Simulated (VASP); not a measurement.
# Rb (Fmmm) in VASP: notebook, part 2 of 2

VASP 6.6.1.

**4. Single point, PBE (strain -0.0100 x Voigt [0, 0, 0, 1, 0, 0])**

The input, INCAR:

```
SYSTEM = Rb
  PREC = Accurate
  ENCUT = 520
  EDIFF = 1E-6
  ISMEAR = 0
  SIGMA = 0.15
  LREAL = .FALSE.
  LASPH = .TRUE.
  NELM = 80
  ALGO = Fast
  ISIF = 2
  LWAVE = .FALSE.
  LCHARG = .FALSE.
  GGA = PE
  NBANDS = 10
```

The input, KPOINTS:

```
Automatic mesh
0
G
  12 12 12
  0 0 0
```

The input, POSCAR:

```
Rb
1.0
   -2.8060000000      2.7919700000      2.7919700000
    2.8060000000     -2.8200300000      2.8200300000
    2.8060000000      2.8200300000     -2.8200300000
Rb
1
Direct
    0.0000000000      0.0000000000      0.0000000000
```

Potentials or basis: VASP PAW PBE potentials, release 64 (Rb_sv).

Launch:

```bash
$ cat potpaw_PBE.64/Rb_sv/POTCAR > POTCAR
$ mpirun -np 1 vasp_std > vasp.out
```

OUTCAR:

```text
SYSTEM = Rb
   PREC = Accurate
   ENCUT = 520
   EDIFF = 1E-6
   ISMEAR = 0
   LREAL = .FALSE.
   LASPH = .TRUE.
   NELM = 80
   ISIF = 2
   GGA = PE

 ion  position               nearest neighbor table
   1  0.000  0.000  0.000-

  LATTYP: Found a face centered orthorhombic cell.
 ALAT       =     5.6120000000
 B/A-ratio  =     1.4071424946
 C/A-ratio  =     1.4212846302

  Lattice vectors:

 A1 = (   0.0000000000,  -0.0280600000,   5.6120000000)
 A2 = (   2.8060000000,  -2.8200300000,   2.8200300000)
 A3 = (   2.8060000000,   2.7919700000,   2.7919700000)

Analysis of symmetry for initial positions (statically):
=====================================================================
 Subroutine PRICEL returns:
 Original cell was already a primitive cell.

 Routine SETGRP: Setting up the symmetry group for a
 face centered orthorhombic supercell.

 Subroutine GETGRP returns: Found  8 space group operations
 (whereof  8 operations were pure point group operations)
 out of a pool of  8 trial point group operations.

The static configuration has the point symmetry D_2h.

Analysis of symmetry for dynamics (positions and initial velocities):
=====================================================================
 Subroutine PRICEL returns:
 Original cell was already a primitive cell.

 Routine SETGRP: Setting up the symmetry group for a
 face centered orthorhombic supercell.

 Subroutine GETGRP returns: Found  8 space group operations
 (whereof  8 operations were pure point group operations)
 out of a pool of  8 trial point group operations.

The dynamic configuration has the point symmetry D_2h.

 Subroutine INISYM returns: Found  8 space group operations
 (whereof  8 operations are pure point group operations),
 and found     1 'primitive' translations

----------------------------------------------------------------------------------------

                                     Primitive cell

  volume of cell :      88.3715

  direct lattice vectors                    reciprocal lattice vectors
    -2.806000000  2.791970000  2.791970000     0.000000000  0.179085019  0.179085019
     2.806000000 -2.820030000  2.820030000     0.178189594  0.000890970  0.178194049
     2.806000000  2.820030000 -2.820030000     0.178189594  0.178194049  0.000890970

  length of vectors
     4.843947663  4.876348470  4.876348470     0.253264462  0.252002865  0.252002865

  position of ions in fractional coordinates (direct lattice)
     0.000000000  0.000000000  0.000000000

  ion indices of the primitive-cell ions
   primitive index   ion index
                 1           1

----------------------------------------------------------------------------------------

 KPOINTS: Automatic mesh

Automatic generation of k-mesh.
 Grid dimensions read from file:
 generate k-points for:   12   12   12

 Generating k-lattice:

  Cartesian coordinates                     Fractional coordinates (reciprocal lattice)
     0.000000000  0.014923752  0.014923752     0.083333333  0.000000000  0.000000000
     0.014849133  0.000074248  0.014849504     0.000000000  0.083333333 -0.000000000
     0.014849133  0.014849504  0.000074248     0.000000000 -0.000000000  0.083333333

  Length of vectors
     0.021105372  0.021000239  0.021000239

  Shift w.r.t. Gamma in fractional coordinates (k-lattice)
     0.000000000  0.000000000  0.000000000

 Subroutine IBZKPT returns following result:
 ===========================================

 Found    280 irreducible k-points:

 Following reciprocal coordinates:
            Coordinates               Weight
  0.000000  0.000000  0.000000      1.000000
  0.083333  0.000000  0.000000      2.000000
  0.166667  0.000000  0.000000      2.000000
  0.250000  0.000000  0.000000      2.000000
  0.333333  0.000000  0.000000      2.000000
  0.416667  0.000000  0.000000      2.000000
[... 16 lines left out ...]
  0.166667  0.250000  0.000000      8.000000
  0.250000  0.250000  0.000000      8.000000
 [... further k-points ...]
   k-points           NKPTS =    280   k-points in BZ     NKDIM =    280   number of bands    NBANDS=     10
   number of dos      NEDOS =    301   number of ions     NIONS =      1
   total plane-waves  NPLWV =  46656
   dimension x,y,z NGX =    36 NGY =   36 NGZ =   36
   dimension x,y,z NGXF=    72 NGYF=   72 NGZF=   72
   ions per type =               1
   NGX,Y,Z   is equivalent  to a cutoff of  12.36, 12.27, 12.27 a.u.
   NGXF,Y,Z  is equivalent  to a cutoff of  24.71, 24.55, 24.55 a.u.
 SYSTEM =  Rb
   PREC   = accura    normal or accurate (medium, high low for compatibility)
   ISTART =      0    job   : 0-new  1-cont  2-samecut
   ICHARG =      2    charge: 1-file 2-atom 10-const
   ISPIN  =      1    spin polarized calculation?
   LNONCOLLINEAR =      F non collinear calculations
   LSORBIT =      F    spin-orbit coupling
   LASPH  =      T    aspherical Exc in radial PAW
   ENCUT  =  520.0 eV  38.22 Ry    6.18 a.u.   9.01  9.07  9.07*2*pi/ulx,y,z
   NELM   =     80;   NELMIN=  2; NELMDL= -5     # of ELM steps
   EDIFF  = 0.1E-05   stopping-criterion for ELM
   LREAL  =      F    real-space projection
   EDIFFG = 0.1E-04   stopping-criterion for IOM
   NSW    =      0    number of steps for IOM
   IBRION =     -1    ionic relax: 0-MD 1-quasi-New 2-CG
   NFREE  =      0    steps in history (QN), initial steepest desc. (CG)
   ISIF   =      2    stress and relaxation
   ISYM   =      2    0-nonsym 1-usesym 2-fastsym
   POTIM  = 0.5000    time-step for ionic-motion
   TEBEG  =    0.0;   TEEND  =   0.0 temperature during run
   PSTRESS=    0.0 pullay stress
   NELECT =       9.0000    total number of electrons
   NUPDOWN=      -1.0000    fix difference up-down
   EMIN   =  10.00;   EMAX   =-10.00  energy-range for DOS
   EFERMI =   0.00;   METHOD = LEGACY
   ISMEAR =     0;   SIGMA  =   0.15  broadening in eV -4-tet -1-fermi 0-gaus
   EFERMI_NEDOS =   21; number of points for ismear=-14 and -15
   IALGO  =     68    algorithm
   IMIX   =      4    mixing-type and parameters
     AMIX     =   0.40;   BMIX     =  1.00
     AMIX_MAG =   1.60;   BMIX_MAG =  1.00
  volume/ion in A,a.u.               =      88.37       596.36
  Fermi-wavevector in a.u.,A,eV,Ry     =   0.764513  1.444720  7.952338  0.584480
  Thomas-Fermi vector in A             =   1.864431
   LORBIT       =      0    0 simple, 1 ext, 2 COOP (PROOUT), +10 PAW based schemes
   GGA     = PE    functional components
   LHFCALC =     F    Hartree Fock is set to
   AEXX    =    0.0000 exact exchange contribution
   IVDW    =     0    specifies the selected vdW correction
   LEPSILON=     F    determine dielectric tensor
   LRPA    =     F    only Hartree local field effects (RPA)
 non-spin polarized calculation
 RMM-DIIS sequential band-by-band and
 Gauss-broadening in eV      SIGMA  =   0.15
  energy-cutoff  :      520.00
  volume of cell :       88.37
 maximum number of plane-waves:      2410
   NGX = 19   NGY = 19   NGZ = 19

 number of electron       9.0000000 magnetization

 Free energy of the ion-electron system (eV)
  ---------------------------------------------------
  ext. energy  EPLUGINS =         0.00000000
  ---------------------------------------------------
  free energy    TOTEN  =        -0.93986088 eV

  energy without entropy =       -0.92863201  energy(sigma->0) =       -0.93424644

 E-fermi :   0.0742     XC(G=0):  -5.5374

 val. band max:        0.0728169935   @ k =   0.2500   0.2500   0.0000
 cond. band min:       0.0900228370   @ k =   0.0000   0.5000   0.3333
 fundamental gap:      0.0172058435
 Fermi energy:         0.0742459034

 k-point     1 :       0.0000    0.0000    0.0000
  band No.  band energies     occupation
      1     -28.8092      2.00000
      2     -12.8490      2.00000
      3     -12.8484      2.00000
      4     -12.8479      2.00000
      5      -1.9325      2.00000
      6       3.7623      0.00000
      7       3.7829      0.00000
      8       3.8078      0.00000
      9       4.7384      0.00000
     10       4.7405      0.00000
[... 287 lines left out ...]
 k-point    24 :       0.2500    0.2500    0.0000
  band No.  band energies     occupation
      1     -28.8043      2.00000
      2     -12.9364      2.00000
      3     -12.8924      2.00000
      4     -12.8598      2.00000
      5       0.0728      1.01075
      6       1.6799      0.00000
      7       2.1117      0.00000
      8       4.3390      0.00000
      9       4.5533      0.00000
     10       5.3853      0.00000

 [... further k-points ...]

------------------------ aborting loop because EDIFF is reached ----------------------------------------

  FORCE on cell =-STRESS in cart. coord.  units (eV):
  Direction    XX          YY          ZZ          XY          YZ          ZX
  --------------------------------------------------------------------------------------
  -------------------------------------------------------------------------------------
  Total        0.0504193      0.0502444      0.0502444      0.0000000      0.0109113      0.0000000
  in kB        0.9141041      0.9109315      0.9109315      0.0000000      0.1978213      0.0000000
  external PRESSURE =       0.9119890 kB  Pullay stress =       0.0000000 kB

 VOLUME and BASIS-vectors are now :
 -----------------------------------------------------------------------------
  energy-cutoff  :      520.00
  volume of cell :       88.37
      direct lattice vectors                 reciprocal lattice vectors
    -2.806000000  2.791970000  2.791970000     0.000000000  0.179085019  0.179085019
     2.806000000 -2.820030000  2.820030000     0.178189594  0.000890970  0.178194049
     2.806000000  2.820030000 -2.820030000     0.178189594  0.178194049  0.000890970

 POSITION                                       TOTAL-FORCE (eV/Angst)
 -----------------------------------------------------------------------------------
      0.00000      0.00000      0.00000        -0.000000      0.000000      0.000000
 -----------------------------------------------------------------------------------
    total drift:                               -0.000000     -0.000000      0.000000

  FREE ENERGIE OF THE ION-ELECTRON SYSTEM (eV)
  ---------------------------------------------------
  free  energy   TOTEN  =        -0.9398608770 eV

  energy  without entropy=       -0.9286320128  energy(sigma->0) =       -0.93424644
```

Run time: 1.9 min. Hardware: 1 thread of AMD EPYC 9R45 (Zen 5), shared host; peak memory 0.34 GiB.

What came out:

- Free energy: -0.9399 eV
- Pressure: 0.1 GPa
- Band gap on the k mesh: zero (an odd number of electrons rules out a gap without spin polarisation)

Caveat: the cell differs from its parent crystal (strain -0.0100 x Voigt [0, 0, 0, 1, 0, 0]).

**5. Summary**

```csv
cell,further INCAR settings,gap on the mesh (eV),pressure (GPa)
"a = 4.828, b = 4.893, c = 4.893 Å, angles 110.0, 109.5, 109.5°, 1 atom",ALGO = Fast; EDIFF = 1e-07; NBANDS = 10,none,0.1
"a = 4.884, b = 4.836, c = 4.836 Å, angles 109.1, 109.5, 109.5°, 1 atom",ALGO = Fast; EDIFF = 1e-06; NBANDS = 10,none,0.1
"a = 4.844, b = 4.876, c = 4.876 Å, angles 109.7, 109.5, 109.5°, 1 atom",ALGO = Fast; EDIFF = 1e-06; NBANDS = 10,none,0.1
```

Alike in all rows: task single point; level PBE; potentials or basis VASP PAW PBE potentials, release 64 (Rb_sv); no spin polarisation; k mesh 12 × 12 × 12; cutoff (eV) 520; smearing gaussian 0.15 eV.

Total energies depend on the potentials used, so only differences within one code and one set of settings carry meaning.
